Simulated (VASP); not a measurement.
Set up this calculation in VASP 6.6.1, as the native input.

```
Task                   : single point
Functional             : RPBE
Potentials or basis    : VASP PAW PBE potentials, release 64 (V_sv)
Cutoff                 : 500 eV
k mesh                 : 10 × 10 × 10
Occupations            : fermi-dirac, width 0.1 eV
Spin                   : no spin polarisation
Dipole correction      : no
Further INCAR settings : ALGO = Normal; EDIFF = 1e-06; NBANDS = 20
```

The structure of V lies in POSCAR:

```
V
1.0
    0.0000000000      2.6955719391      2.6955719391
    2.6955719391      0.0000000000      2.6955719391
    2.6955719391      2.6955719391      0.0000000000
V
2
Direct
    0.1250000000      0.1250000000      0.1250000000
    0.8750000000      0.8750000000      0.8750000000
```

This isn't the form of V at room conditions, which is bcc.

The input as run:

INCAR

```
ALGO = Normal
EDIFF = 1E-6
ENCUT = 500
GGA = RP
GGA_COMPAT = F
ISIF = 2
ISMEAR = -1
LASPH = T
LCHARG = T
LELF = T
LREAL = F
LVHAR = T
LWAVE = F
NBANDS = 20
NELM = 120
PREC = Accurate
SIGMA = 0.1
```

KPOINTS

```
k-points
0
Gamma
  10 10 10
```

Potentials or basis: VASP PAW PBE potentials, release 64 (V_sv).

Launch:

```sh
$ cat potpaw_PBE.64/V_sv/POTCAR > POTCAR
$ mpirun -np 1 vasp_std > vasp.out
```

Results of the run:

```
Pressure               : 0.2 GPa
Band gap on the k mesh : zero (bands 13 and 14 overlap by 0.82 eV)
```

Caveat: the PAW data sets were made with another functional, which shifts forces and pressure a little.

It took 22 s on 1 thread of Intel(R) Xeon(R) Processor (Emerald Rapids), with other jobs on the host, peak memory 0.17 GiB.
